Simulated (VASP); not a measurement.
# WSe2 in VASP: single point with PBEsol+D4

Aim: the single point of WSe2 with PBEsol+D4.

Everything below comes from runs of VASP 6.6.1. Logs are shortened: lines on timing, memory, paths and dates and some standing lists are left out, and cuts for length are marked.

## 1. The cell of the first run

The cell holds a slab with vacuum, 3 atoms: a = 3.218 Å, b = 3.218 Å, c = 24.760 Å, α = 90.00°, β = 90.00°, γ = 120.00°.

## 2. Single point, PBEsol+D4

Input file INCAR:

```
PREC = Accurate ; ENCUT = 400
EDIFF = 1E-6 ; ISMEAR = 0
SIGMA = 0.04 ; LREAL = False
LASPH = True ; NELM = 120
ALGO = Normal ; ISIF = 2
LWAVE = False ; LCHARG = False
LDIPOL = True ; IDIPOL = 3
DIPOL = 0.5 0.5 0.364 ; GGA = PS
IVDW = 13 ; NBANDS = 20
GGA_COMPAT = False ; NELMDL = -8
```

Input file KPOINTS:

```
Automatic mesh
0
Gamma
  12 12 1
```

Input file POSCAR:

```
WSe2
1.0
    3.2176700534      0.0000000000      0.0000000000
   -1.6088350267      2.7865840072      0.0000000000
    0.0000000000      0.0000000000     24.7600000000
Se W
2 1
Direct
    0.6666666667      0.3333333333      0.2953798986
    0.6666666667      0.3333333333      0.4319218435
    0.3333333333      0.6666666667      0.3636553643
```

Potentials or basis: VASP PAW PBE potentials, release 64 (Se, W_sv).

Started as:

```console
> cat potpaw_PBE.64/Se/POTCAR potpaw_PBE.64/W_sv/POTCAR > POTCAR
> mpirun -np 1 vasp_std > vasp.out
```

OUTCAR:

```text
PREC = Accurate
   ENCUT = 400
   EDIFF = 1E-6
   ISMEAR = 0
   LREAL = False
   LASPH = True
   NELM = 120
   ISIF = 2
   GGA = PS
   IVDW = 13
   NELMDL = -8

 ion  position               nearest neighbor table
   1  0.667  0.333  0.295-   3 2.51   3 2.51   3 2.51
   2  0.667  0.333  0.432-   3 2.51   3 2.51   3 2.51
   3  0.333  0.667  0.364-   2 2.51   2 2.51   2 2.51   1 2.51   1 2.51   1 2.51

  LATTYP: Found a hexagonal cell.
 ALAT       =     3.2176700534
 C/A-ratio  =     7.6950089938

  Lattice vectors:

 A1 = (   3.2176700534,   0.0000000000,   0.0000000000)
 A2 = (  -1.6088350267,   2.7865840072,   0.0000000000)
 A3 = (   0.0000000000,   0.0000000000,  24.7600000000)

Analysis of symmetry for initial positions (statically):
=====================================================================
 Subroutine PRICEL returns:
 Original cell was already a primitive cell.

 Routine SETGRP: Setting up the symmetry group for a
 hexagonal supercell.

 Subroutine GETGRP returns: Found 12 space group operations
 (whereof  6 operations were pure point group operations)
 out of a pool of 24 trial point group operations.

The static configuration has the point symmetry C_3v.
 The point group associated with its full space group is D_3h.

Analysis of symmetry for dynamics (positions and initial velocities):
=====================================================================
 Subroutine PRICEL returns:
 Original cell was already a primitive cell.

 Routine SETGRP: Setting up the symmetry group for a
 hexagonal supercell.

 Subroutine GETGRP returns: Found 12 space group operations
 (whereof  6 operations were pure point group operations)
 out of a pool of 24 trial point group operations.

The dynamic configuration has the point symmetry C_3v.
 The point group associated with its full space group is D_3h.

 Subroutine INISYM returns: Found 12 space group operations
 (whereof  6 operations are pure point group operations),
 and found     1 'primitive' translations

----------------------------------------------------------------------------------------

                                     Primitive cell

  volume of cell :     222.0058

  direct lattice vectors                    reciprocal lattice vectors
     3.217670053  0.000000000  0.000000000     0.310783885  0.179431160  0.000000000
    -1.608835027  2.786584007  0.000000000     0.000000000  0.358862319  0.000000000
     0.000000000  0.000000000 24.760000000     0.000000000  0.000000000  0.040387722

  length of vectors
     3.217670053  3.217670053 24.760000000     0.358862319  0.358862319  0.040387722
[... 85 lines left out ...]
   POTIM  = 0.5000    time-step for ionic-motion
   TEBEG  =    0.0;   TEEND  =   0.0 temperature during run
   PSTRESS=    0.0 pullay stress
   NELECT =      26.0000    total number of electrons
   NUPDOWN=      -1.0000    fix difference up-down
   EMIN   =  10.00;   EMAX   =-10.00  energy-range for DOS
   EFERMI =   0.00;   METHOD = LEGACY
   ISMEAR =     0;   SIGMA  =   0.04  broadening in eV -4-tet -1-fermi 0-gaus
   EFERMI_NEDOS =   21; number of points for ismear=-14 and -15
   IALGO  =     38    algorithm
   IMIX   =      4    mixing-type and parameters
     AMIX     =   0.40;   BMIX     =  1.00
     AMIX_MAG =   1.60;   BMIX_MAG =  1.00
  volume/ion in A,a.u.               =      74.00       499.39
  Fermi-wavevector in a.u.,A,eV,Ry     =   0.800961  1.513596  8.728654  0.641538
  Thomas-Fermi vector in A             =   1.908356
   LORBIT       =      0    0 simple, 1 ext, 2 COOP (PROOUT), +10 PAW based schemes
   GGA     = PS    functional components
   LHFCALC =     F    Hartree Fock is set to
   AEXX    =    0.0000 exact exchange contribution
   IVDW    =    13    specifies the selected vdW correction
   LEPSILON=     F    determine dielectric tensor
   LRPA    =     F    only Hartree local field effects (RPA)
 non-spin polarized calculation
 Gauss-broadening in eV      SIGMA  =   0.04
  energy-cutoff  :      400.00
  volume of cell :      222.01
 maximum number of plane-waves:      4056
 NGX is ok and might be reduce to    24
   NGX = 11   NGY = 11   NGZ = 81

 dipolmoment           0.000000      0.000000     -0.000001 electrons x Angstroem

 number of electron      26.0000002 magnetization

 dipolmoment           0.000000      0.000000      0.001585 electrons x Angstroem

 Free energy of the ion-electron system (eV)
  ---------------------------------------------------
  ext. energy  EPLUGINS =         0.00000000
  ---------------------------------------------------
  free energy    TOTEN  =       -23.20760480 eV

  energy without entropy =      -23.20760480  energy(sigma->0) =      -23.20760480

 E-fermi :  -1.8900     XC(G=0):  -3.3348

 val. band max:       -2.0961598591   @ k =   0.3333   0.3333   0.0000
 cond. band min:      -0.4904088641   @ k =   0.1667   0.1667   0.0000
 fundamental gap:      1.6057509950
 Fermi energy:        -1.8900418361

 k-point     1 :       0.0000    0.0000    0.0000
  band No.  band energies     occupation
      1     -75.9778      2.00000
      2     -40.2840      2.00000
      3     -40.0756      2.00000
      4     -40.0756      2.00000
      5     -17.1641      2.00000
      6     -15.8771      2.00000
[... 426 lines left out ...]
     19       4.6072      0.00000
     20       6.6249      0.00000

------------------------ aborting loop because EDIFF is reached ----------------------------------------

 vacuum level on the upper side and lower side of the slab       (xc-potential included)         0.006        -0.026

  DFT-D4 for vdW energy calculation

  Edisp (eV):   -0.59470

  FORCE on cell =-STRESS in cart. coord.  units (eV):
  Direction    XX          YY          ZZ          XY          YZ          ZX
  --------------------------------------------------------------------------------------
  -------------------------------------------------------------------------------------
  Total       1.04213     1.04213     0.20541     0.00000     0.00000     0.00000
  in kB       7.52089     7.52089     1.48242     0.00000     0.00000     0.00000
  external pressure =        5.51 kB  Pullay stress =        0.00 kB

 VOLUME and BASIS-vectors are now :
 -----------------------------------------------------------------------------
  energy-cutoff  :      400.00
  volume of cell :      222.01
      direct lattice vectors                 reciprocal lattice vectors
     3.217670053  0.000000000  0.000000000     0.310783885  0.179431160  0.000000000
    -1.608835027  2.786584007  0.000000000     0.000000000  0.358862319  0.000000000
     0.000000000  0.000000000 24.760000000     0.000000000  0.000000000  0.040387722

 POSITION                                       TOTAL-FORCE (eV/Angst)
 -----------------------------------------------------------------------------------
      1.60884      0.92886      7.31361        -0.000000      0.000000     -0.067203
      1.60884      0.92886     10.69438        -0.000000      0.000000      0.067203
     -0.00000      1.85772      9.00411         0.000000     -0.000000     -0.000000
 -----------------------------------------------------------------------------------
    total drift:                                0.000000     -0.000000      0.180142

  FREE ENERGIE OF THE ION-ELECTRON SYSTEM (eV)
  ---------------------------------------------------
  free  energy   TOTEN  =       -23.8023040500 eV

  energy  without entropy=      -23.8023040500  energy(sigma->0) =      -23.80230405

 vacuum level on the upper side and lower side of the slab         2.980         2.953
```

OSZICAR:

```text
N       E                     dE             d eps       ncg     rms          rms(c)
DAV:   1     0.160023708310E+03    0.16002E+03   -0.12052E+04   912   0.832E+02
DAV:   2    -0.109167596736E+02   -0.17094E+03   -0.16570E+03  1028   0.215E+02
DAV:   3    -0.239799374869E+02   -0.13063E+02   -0.12994E+02  1080   0.588E+01
[... 16 lines left out ...]
DAV:  20    -0.232075757032E+02   -0.45966E-04   -0.13610E-06   828   0.424E-03    0.195E-03
DAV:  21    -0.232075927729E+02   -0.17070E-04   -0.57748E-07   852   0.258E-03    0.161E-03
DAV:  22    -0.232076004551E+02   -0.76822E-05   -0.24045E-07   740   0.142E-03    0.737E-04
DAV:  23    -0.232076042361E+02   -0.37811E-05   -0.14560E-07   708   0.823E-04    0.372E-04
DAV:  24    -0.232076048022E+02   -0.56610E-06   -0.89495E-09   596   0.252E-04
   1 F= -.23802304E+02 E0= -.23802304E+02  d E =-.921244E-15
```

stdout:

```text
POSCAR found type information on POSCAR SeW
 POSCAR found :  2 types and       3 ions
 scaLAPACK will be used
 -----------------------------------------------------------------------------
|                                                                             |
|                                                                             |
|     You enforced a specific xc type in the INCAR file but a different       |
|     I HOPE YOU KNOW WHAT YOU ARE DOING!                                     |
|                                                                             |
 -----------------------------------------------------------------------------

 LDA part: xc-table for (Slater+PW92), standard interpolation
 POSCAR, INCAR and KPOINTS ok, starting setup
 FFT: planning ... GRIDC
 FFT: planning ... GRID_SOFT
 FFT: planning ... GRID
 WAVECAR not read
 entering main loop
```

Run time: 2 min. Hardware: 1 thread of AMD EPYC 7R43 (Zen 3), shared host; peak memory 0.26 GiB.

What came out:

```yaml
Free_energy: -23.8023 eV
Largest_force: 0.067 eV/Å
Band_gap_on_the_k_mesh: 1.61 eV (least direct gap 1.92 eV)
Dispersion_energy_per_atom: -0.198 eV
```

Forces in eV/Å, atoms in the order of the input:
```
Se   0.000  0.000 -0.067
Se   0.000  0.000  0.067
W    0.000  0.000  0.000
```

Levels at points of the mesh, in eV from the valence-band top:
```tsv
k point	band 10	band 11	band 12	band 13	band 14	band 15	band 16	band 17
(0.00, 0.00, 0.00)	-2.23	-1.03	-1.03	-0.61	3.22	3.22	3.38	3.38
(0.50, 0.00, 0.00)	-2.95	-2.33	-1.08	-0.70	2.76	2.93	3.79	4.61
```

Caveat: the PAW data sets were made with another functional, which shifts forces and pressure a little; spin-orbit coupling is left out, which moves the levels of the heavy elements.
